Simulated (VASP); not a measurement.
Runs of VASP 6.6.1 on Pt. The structure is that of space group Fm-3m (No. 225), or close to it. The cells are those of the table. 

```csv
task,cell,gap on the mesh (eV),pressure (GPa)
relaxation of cell and atoms,"relaxed from a = 2.773 Å, angles 60.0°, 1 atom",none,0.0
single point,"a = 2.787 Å, angles 58.9°, 1 atom",none,1.6
single point,"a = 2.781 Å, angles 58.9°, 1 atom",none,(a)
relaxation of cell and atoms,"relaxed to 2 GPa from a = 2.773 Å, angles 60.0°, 1 atom",none,2.0
```

Alike in all rows: level PBEsol; potentials or basis VASP PAW PBE potentials, release 64 (Pt); no spin polarisation; k mesh 6 × 6 × 6, shifted; cutoff (eV) 500; smearing methfessel-paxton 0.15 eV.

Fill in the values left out.

(a) 3.6.

Caveats: all runs use coarse meshes; the PAW data sets were made with another functional, which shifts forces and pressure a little; spin-orbit coupling is left out, which moves the levels of the heavy elements; the cell is relaxed towards a set pressure, so the run minimises the enthalpy, not the energy (at least some runs).

A k mesh can miss the band edges, and the runs leave out spin-orbit coupling on Pt.

A gap of «none» marks levels without a gap at the run's occupations.

Wall-clock times: PBEsol single point (2 runs), 10 to 11 s each; PBEsol cell relaxation (2 runs), 2.2 to 2.3 min each. They ran on one MPI rank of Intel Xeon (Emerald Rapids) or Intel Xeon 8481C. Launch command: `mpirun -np 1 vasp_std > vasp.out`. Each time covers all that its run computed. The hosts were shared with other jobs.
